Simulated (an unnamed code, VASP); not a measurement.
**One calculation of SnH4, two programs**

```
Sn H
1.0
    11.70000    0.00000    0.00000
     0.00000   11.20000    0.00000
     0.00000    0.00000   12.10000
Sn H
1 4
Direct
  0.50000 0.50026 0.50000
  0.38578 0.58891 0.46523
  0.61422 0.58891 0.53477
  0.46483 0.41109 0.61055
  0.53517 0.41109 0.38945
```

Alike in both runs: task single point; functional PBE; dispersion D3(BJ); k mesh 1 × 1 × 1; occupations gaussian, width 0.01 eV; no spin polarisation.

```csv
,VASP,unnamed code
version,VASP 6.6.1,unnamed code
potentials or method,"VASP PAW PBE potentials, release 64 (Sn_d, H), cutoff 520 eV","scalar-relativistic, plane waves, PAW"
valence electrons in the cell,18,18
```

```csv
,VASP,unnamed code,unnamed code less VASP
gap on the k mesh at the Fermi level (eV),6.88,6.88,0.000
rms of the force components (eV/Å),0.021,0.015,-0.0063
```

Atom by atom the forces differ by 0.011 eV/Å (rms over components).

How long it took:

|  | VASP | unnamed code |
| --- | --- | --- |
| wall time | not given | 2.4 s |
| run on | 1 core | 2 threads |
| processor | Intel Xeon 6975P-C | Arm Neoverse V1 |
| launch command | `mpirun -np 1 vasp_gam > vasp.out` | `dft run input.yaml --threads 2 --pin off --max-ram 5120MiB --backend cpu --events-out ev --progress --plain --runs-dir out` |

Each run was timed once on a shared host, so it is rough. A time includes anything else that the run computed. The unnamed code was a development build.
